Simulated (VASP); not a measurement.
**Pd: relaxation of cell and atoms with LDA**

The system is Pd.

```
Pd
1.0
     0.00000    1.91989    1.91989
     1.91989    0.00000    1.91989
     1.91989    1.91989    0.00000
Pd
1
Direct
  0.00000 0.00000 0.00000
```

* Program: VASP 6.6.1
* Task: relaxation of cell and atoms
* Functional: LDA
* Potentials or basis: VASP PAW LDA potentials, release 64 (Pd)
* Cutoff: 500 eV
* k mesh: 16 × 16 × 16
* Occupations: fermi-dirac, width 0.15 eV
* Spin: no spin polarisation
* Dipole correction: no
* Further INCAR settings: ALGO = Normal; EDIFF = 1e-07; IBRION = 2; EDIFFG = -0.001; NSW = 80; ISIF = 3

The relaxed volume is 14.22 Å³/atom and the relaxed cell is a = 2.720 Å, b = 2.720 Å, c = 2.720 Å, α = 60.00°, β = 60.00°, γ = 60.00°. The space group after relaxing (to 0.1 Å) is Fm-3m (No. 225). The energy gained by relaxing is 0.2 meV/atom, the ionic steps are 3 and the pressure after relaxing is 0.0 GPa. The band gap on the k mesh is zero (bands 5 and 6 overlap by 1.70 eV).

The path:
```
step  energy change (eV)  largest force (eV/Å)  pressure (GPa)  volume (Å³)
   1              0.0000                0.0000            1.09        14.15
   2              0.0006                0.0000           -1.95        14.35
   3             -0.0002                0.0000            0.00        14.22
```

Final structure:
```
CELL_PARAMETERS angstrom
0.00000 1.92301 1.92301
1.92301 0.00000 1.92301
1.92301 1.92301 0.00000
ATOMIC_POSITIONS crystal
Pd 0.00000 0.00000 0.00000
```

Levels at points of the mesh, in eV from the Fermi level:
| k point | band 3 | band 4 | band 5 | band 6 | band 7 | band 8 |
| --- | --- | --- | --- | --- | --- | --- |
| (0.00, 0.00, 0.00) | -3.10 | -3.10 | -1.36 | -1.36 | 17.07 | 22.00 |
| (0.50, 0.00, 0.00) | -3.15 | -0.08 | -0.08 | 0.79 | 7.49 | 16.45 |
| (0.50, 0.50, 0.00) | -0.10 | 0.26 | 0.26 | 3.18 | 11.04 | 13.19 |

Wall time 21 s on 1 thread of Intel Xeon 8481C (shared host), peak memory 0.14 GiB.
